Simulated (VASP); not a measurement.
# PtC (Pm-3m) in VASP: single point with PBE

Aim: the single point of PtC with PBE.

Everything below comes from runs of VASP 6.6.1. Logs are shortened: lines on timing, memory, paths and dates and some standing lists are left out, and cuts for length are marked.

### 1 The cell of the first run

The structure is cubic, space group Pm-3m (No. 221). Conventional cell: a = 2.808 Å, b = 2.808 Å, c = 2.808 Å, α = 90.00°, β = 90.00°, γ = 90.00°. Pt (site symmetry m-3m) has 8 C at 2.43 Å and 6 Pt at 2.81 Å within 3.2 Å. Within 3.2 Å of C (site symmetry m-3m) lie 8 Pt at 2.43 Å and 6 C at 2.81 Å.

### 2 Single point, PBE

Input file INCAR:

```
  PREC = Accurate
  ENCUT = 600
  EDIFF = 1E-6
  ISMEAR = 0
  SIGMA = 0.1
  LREAL = False
  LASPH = True
  NELM = 120
  ALGO = Normal
  ISIF = 2
  LWAVE = False
  LCHARG = True
  GGA = PE
  LELF = True
  LVHAR = True
  NBANDS = 14
  GGA_COMPAT = False
```

Input file KPOINTS:

```
regular mesh
0
Gamma
  20 20 20
```

Input file POSCAR:

```
PtC
1.0
    2.8080416379      0.0000000000      0.0000000000
    0.0000000000      2.8080416379      0.0000000000
    0.0000000000      0.0000000000      2.8080416379
Pt C
1 1
Direct
    0.0000000000      0.0000000000      0.0000000000
    0.5000000000      0.5000000000      0.5000000000
```

Potentials or basis: VASP PAW PBE potentials, release 64 (Pt, C).

Command:

```sh
$ cat potpaw_PBE.64/Pt/POTCAR potpaw_PBE.64/C/POTCAR > POTCAR
$ mpirun -np 1 vasp_std > vasp.out
```

OUTCAR:

```text
PREC = Accurate
   ENCUT = 600
   EDIFF = 1E-6
   ISMEAR = 0
   LREAL = False
   LASPH = True
   NELM = 120
   ISIF = 2
   GGA = PE

 ion  position               nearest neighbor table
   1  0.000  0.000  0.000-   2 2.43   2 2.43   2 2.43   2 2.43   2 2.43   2 2.43   2 2.43   2 2.43

   2  0.500  0.500  0.500-   1 2.43   1 2.43   1 2.43   1 2.43   1 2.43   1 2.43   1 2.43   1 2.43

  LATTYP: Found a simple cubic cell.
 ALAT       =     2.8080416379

  Lattice vectors:

 A1 = (   2.8080416379,   0.0000000000,   0.0000000000)
 A2 = (   0.0000000000,   2.8080416379,   0.0000000000)
 A3 = (   0.0000000000,   0.0000000000,   2.8080416379)

Analysis of symmetry for initial positions (statically):
=====================================================================
 Subroutine PRICEL returns:
 Original cell was already a primitive cell.

 Routine SETGRP: Setting up the symmetry group for a
 simple cubic supercell.

 Subroutine GETGRP returns: Found 48 space group operations
 (whereof 48 operations were pure point group operations)
 out of a pool of 48 trial point group operations.

The static configuration has the point symmetry O_h .

Analysis of symmetry for dynamics (positions and initial velocities):
=====================================================================
 Subroutine PRICEL returns:
 Original cell was already a primitive cell.

 Routine SETGRP: Setting up the symmetry group for a
 simple cubic supercell.

 Subroutine GETGRP returns: Found 48 space group operations
 (whereof 48 operations were pure point group operations)
 out of a pool of 48 trial point group operations.

The dynamic configuration has the point symmetry O_h .

 Subroutine INISYM returns: Found 48 space group operations
 (whereof 48 operations are pure point group operations),
 and found     1 'primitive' translations

----------------------------------------------------------------------------------------

                                     Primitive cell

  volume of cell :      22.1417

  direct lattice vectors                    reciprocal lattice vectors
     2.808041638  0.000000000  0.000000000     0.356120075  0.000000000  0.000000000
     0.000000000  2.808041638  0.000000000     0.000000000  0.356120075  0.000000000
     0.000000000  0.000000000  2.808041638     0.000000000  0.000000000  0.356120075

  length of vectors
     2.808041638  2.808041638  2.808041638     0.356120075  0.356120075  0.356120075

  position of ions in fractional coordinates (direct lattice)
     0.000000000  0.000000000  0.000000000
     0.500000000  0.500000000  0.500000000

  ion indices of the primitive-cell ions
   primitive index   ion index
                 1           1
                 2           2

----------------------------------------------------------------------------------------

 KPOINTS: regular mesh

Automatic generation of k-mesh.
 Grid dimensions read from file:
 generate k-points for:   20   20   20

 Generating k-lattice:

  Cartesian coordinates                     Fractional coordinates (reciprocal lattice)
     0.017806004  0.000000000  0.000000000     0.050000000  0.000000000  0.000000000
     0.000000000  0.017806004  0.000000000     0.000000000  0.050000000  0.000000000
     0.000000000  0.000000000  0.017806004     0.000000000  0.000000000  0.050000000

  Length of vectors
     0.017806004  0.017806004  0.017806004

  Shift w.r.t. Gamma in fractional coordinates (k-lattice)
     0.000000000  0.000000000  0.000000000

 Subroutine IBZKPT returns following result:
 ===========================================

 Found    286 irreducible k-points:

 Following reciprocal coordinates:
            Coordinates               Weight
  0.000000  0.000000  0.000000      1.000000
  0.050000  0.000000  0.000000      6.000000
  0.100000  0.000000  0.000000      6.000000
  0.150000  0.000000  0.000000      6.000000
  0.200000  0.000000  0.000000      6.000000
  0.250000  0.000000  0.000000      6.000000
[... 16 lines left out ...]
  0.150000  0.100000  0.000000     24.000000
  0.200000  0.100000  0.000000     24.000000
 [... further k-points ...]
   k-points           NKPTS =    286   k-points in BZ     NKDIM =    286   number of bands    NBANDS=     14
   number of dos      NEDOS =    301   number of ions     NIONS =      2
   total plane-waves  NPLWV =  13824
   dimension x,y,z NGX =    24 NGY =   24 NGZ =   24
   dimension x,y,z NGXF=    48 NGYF=   48 NGZF=   48
   ions per type =               1   1
   NGX,Y,Z   is equivalent  to a cutoff of  14.21, 14.21, 14.21 a.u.
   NGXF,Y,Z  is equivalent  to a cutoff of  28.42, 28.42, 28.42 a.u.
 SYSTEM =  unknown system
   PREC   = accura    normal or accurate (medium, high low for compatibility)
   ISTART =      0    job   : 0-new  1-cont  2-samecut
   ICHARG =      2    charge: 1-file 2-atom 10-const
   ISPIN  =      1    spin polarized calculation?
   LNONCOLLINEAR =      F non collinear calculations
   LSORBIT =      F    spin-orbit coupling
   LASPH  =      T    aspherical Exc in radial PAW
   ENCUT  =  600.0 eV  44.10 Ry    6.64 a.u.   5.61  5.61  5.61*2*pi/ulx,y,z
   NELM   =    120;   NELMIN=  2; NELMDL= -5     # of ELM steps
   EDIFF  = 0.1E-05   stopping-criterion for ELM
   LREAL  =      F    real-space projection
   EDIFFG = 0.1E-04   stopping-criterion for IOM
   NSW    =      0    number of steps for IOM
   IBRION =     -1    ionic relax: 0-MD 1-quasi-New 2-CG
   NFREE  =      0    steps in history (QN), initial steepest desc. (CG)
   ISIF   =      2    stress and relaxation
   ISYM   =      2    0-nonsym 1-usesym 2-fastsym
   POTIM  = 0.5000    time-step for ionic-motion
   TEBEG  =    0.0;   TEEND  =   0.0 temperature during run
   PSTRESS=    0.0 pullay stress
   NELECT =      14.0000    total number of electrons
   NUPDOWN=      -1.0000    fix difference up-down
   EMIN   =  10.00;   EMAX   =-10.00  energy-range for DOS
   EFERMI =   0.00;   METHOD = LEGACY
   ISMEAR =     0;   SIGMA  =   0.10  broadening in eV -4-tet -1-fermi 0-gaus
   EFERMI_NEDOS =   21; number of points for ismear=-14 and -15
   IALGO  =     38    algorithm
   IMIX   =      4    mixing-type and parameters
     AMIX     =   0.40;   BMIX     =  1.00
     AMIX_MAG =   1.60;   BMIX_MAG =  1.00
  volume/ion in A,a.u.               =      11.07        74.71
  Fermi-wavevector in a.u.,A,eV,Ry     =   1.405122  2.655295 26.862897  1.974367
  Thomas-Fermi vector in A             =   2.527615
   LORBIT       =      0    0 simple, 1 ext, 2 COOP (PROOUT), +10 PAW based schemes
   GGA     = PE    functional components
   LHFCALC =     F    Hartree Fock is set to
   AEXX    =    0.0000 exact exchange contribution
   IVDW    =     0    specifies the selected vdW correction
   LEPSILON=     F    determine dielectric tensor
   LRPA    =     F    only Hartree local field effects (RPA)
 non-spin polarized calculation
 Gauss-broadening in eV      SIGMA  =   0.10
  energy-cutoff  :      600.00
  volume of cell :       22.14
 maximum number of plane-waves:       756
 NGX is ok and might be reduce to    24

 number of electron      13.9999999 magnetization

 Free energy of the ion-electron system (eV)
  ---------------------------------------------------
  ext. energy  EPLUGINS =         0.00000000
  ---------------------------------------------------
  free energy    TOTEN  =       -11.35403368 eV

  energy without entropy =      -11.34600596  energy(sigma->0) =      -11.35001982

 E-fermi :  10.4499     XC(G=0): -13.2773

 val. band max:       10.4411483244   @ k =   0.1500   0.1500   0.0500
 cond. band min:      10.4542768038   @ k =   0.4500   0.4000   0.1500
 fundamental gap:      0.0131284794
 Fermi energy:        10.4499197395

 k-point     1 :       0.0000    0.0000    0.0000
  band No.  band energies     occupation
      1      -4.2056      2.00000
      2       4.4053      2.00000
      3       4.4053      2.00000
      4       8.7331      2.00000
      5       8.7331      2.00000
      6       8.7331      2.00000
      7      10.3754      1.70800
      8      10.3754      1.70800
      9      10.3754      1.70800
     10      14.4705      0.00000
     11      26.1712      0.00000
     12      26.1712      0.00000
     13      30.5026      0.00000
     14      30.5026      0.00000

 k-point     2 :       0.0500    0.0000    0.0000
  band No.  band energies     occupation
      1      -4.1577      2.00000
      2       4.4183      2.00000
      3       4.4227      2.00000
      4       8.5461      2.00000
      5       8.5461      2.00000
      6       8.7382      2.00000
      7      10.1922      1.99973
      8      10.5797      0.06638
      9      10.5797      0.06638
     10      14.6484      0.00000
     11      25.9833      0.00000
     12      26.2075      0.00000
     13      30.3508      0.00000
     14      30.3607      0.00000

 k-point     3 :       0.1000    0.0000    0.0000
  band No.  band energies     occupation
      1      -4.0152      2.00000
      2       4.4565      2.00000
      3       4.4570      2.00000
      4       8.1438      2.00000
      5       8.1438      2.00000
      6       8.7530      2.00000
      7       9.7577      2.00000
      8      11.0339      0.00000
      9      11.0339      0.00000
     10      15.0848      0.00000
     11      25.4872      0.00000
     12      26.2614      0.00000
     13      29.8846      0.00000
     14      29.8846      0.00000

 k-point     4 :       0.1500    0.0000    0.0000
  band No.  band energies     occupation
      1      -3.7815      2.00000
      2       4.4509      2.00000
      3       4.5167      2.00000
      4       7.6919      2.00000
      5       7.6919      2.00000
      6       8.7761      2.00000
      7       9.2881      2.00000
      8      11.5719      0.00000
      9      11.5719      0.00000
     10      15.6217      0.00000
     11      24.8181      0.00000
     12      26.1649      0.00000
     13      29.1588      0.00000
     14      29.1588      0.00000

 k-point     5 :       0.2000    0.0000    0.0000
  band No.  band energies     occupation
      1      -3.4623      2.00000
      2       4.3143      2.00000
      3       4.5942      2.00000
      4       7.2540      2.00000
      5       7.2540      2.00000
      6       8.8054      2.00000
      7       8.9726      2.00000
      8      12.1288      0.00000
      9      12.1288      0.00000
     10      16.1631      0.00000
     11      24.0920      0.00000
[... 276 lines left out ...]
 k-point    22 :       0.1000    0.1000    0.0000
  band No.  band energies     occupation
      1      -3.8297      2.00000
      2       4.4955      2.00000
      3       4.5419      2.00000
      4       7.5354      2.00000
      5       7.9182      2.00000
      6       8.5868      2.00000
      7      10.3102      1.95179
      8      10.5252      0.28685
      9      11.4928      0.00000
     10      15.6643      0.00000
     11      25.4146      0.00000
     12      26.0672      0.00000
     13      28.5859      0.00000
     14      29.5012      0.00000

 k-point    23 :       0.1500    0.1000    0.0000
  band No.  band energies     occupation
      1      -3.6024      2.00000
      2       4.5067      2.00000
      3       4.6065      2.00000
      4       7.1051      2.00000
      5       7.6096      2.00000
      6       8.5533      2.00000
      7       9.8961      2.00000
      8      10.9635      0.00000
      9      11.9164      0.00000
     10      16.1627      0.00000
     11      24.9966      0.00000
     12      26.0309      0.00000
     13      27.7760      0.00000
     14      28.9725      0.00000

 k-point    24 :       0.2000    0.1000    0.0000
  band No.  band energies     occupation
      1      -3.2930      2.00000
      2       4.3896      2.00000
      3       4.6785      2.00000
      4       6.7624      2.00000
      5       7.2501      2.00000
      6       8.5689      2.00000
      7       9.4877      2.00000
      8      11.5004      0.00000
      9      12.3691      0.00000
     10      16.6490      0.00000
     11      24.4133      0.00000
     12      25.6309      0.00000
     13      27.1994      0.00000
     14      28.2854      0.00000

 [... further k-points ...]

------------------------ aborting loop because EDIFF is reached ----------------------------------------

  FORCE on cell =-STRESS in cart. coord.  units (eV):
  Direction    XX          YY          ZZ          XY          YZ          ZX
  --------------------------------------------------------------------------------------
  -------------------------------------------------------------------------------------
  Total       -0.0385659     -0.0385659     -0.0385659      0.0000000      0.0000000      0.0000000
  in kB       -2.7906340     -2.7906340     -2.7906340      0.0000000      0.0000000      0.0000000
  external PRESSURE =      -2.7906340 kB  Pullay stress =       0.0000000 kB

 VOLUME and BASIS-vectors are now :
 -----------------------------------------------------------------------------
  energy-cutoff  :      600.00
  volume of cell :       22.14
      direct lattice vectors                 reciprocal lattice vectors
     2.808041638  0.000000000  0.000000000     0.356120075  0.000000000  0.000000000
     0.000000000  2.808041638  0.000000000     0.000000000  0.356120075  0.000000000
     0.000000000  0.000000000  2.808041638     0.000000000  0.000000000  0.356120075

 POSITION                                       TOTAL-FORCE (eV/Angst)
 -----------------------------------------------------------------------------------
      0.00000      0.00000      0.00000         0.000000      0.000000      0.000000
      1.40402      1.40402      1.40402         0.000000      0.000000      0.000000
 -----------------------------------------------------------------------------------
    total drift:                                0.000000      0.000000     -0.000000

  FREE ENERGIE OF THE ION-ELECTRON SYSTEM (eV)
  ---------------------------------------------------
  free  energy   TOTEN  =       -11.3540336788 eV

  energy  without entropy=      -11.3460059580  energy(sigma->0) =      -11.35001982
```

Run time: 41 s. Hardware: 1 thread of Intel Xeon 8481C, shared host; peak memory 0.23 GiB.

What came out:

```yaml
Free_energy: -11.3540 eV
Pressure: -0.3 GPa
Band_gap_on_the_k_mesh: zero (bands 7 and 8 overlap by 4.15 eV)
```

Levels at points of the mesh, in eV from the Fermi level:
| k point | band 3 | band 4 | band 5 | band 6 | band 7 | band 8 | band 9 | band 10 | band 11 | band 12 |
| --- | --- | --- | --- | --- | --- | --- | --- | --- | --- | --- |
| (0.00, 0.00, 0.00) | -6.04 | -1.72 | -1.72 | -1.72 | -0.07 | -0.07 | -0.07 | 4.02 | 15.72 | 15.72 |
| (0.50, 0.00, 0.00) | -5.47 | -4.57 | -4.57 | -1.50 | -0.05 | 3.84 | 3.84 | 8.77 | 9.23 | 11.06 |
| (0.50, 0.50, 0.00) | -4.58 | -4.58 | -3.12 | -3.12 | -0.42 | -0.26 | 1.29 | 4.64 | 12.27 | 12.27 |
| (0.50, 0.50, 0.50) | -7.86 | -7.86 | -0.16 | -0.16 | 3.88 | 3.88 | 3.88 | 5.53 | 5.53 | 5.53 |

Caveat: spin-orbit coupling is left out, which moves the levels of the heavy elements.
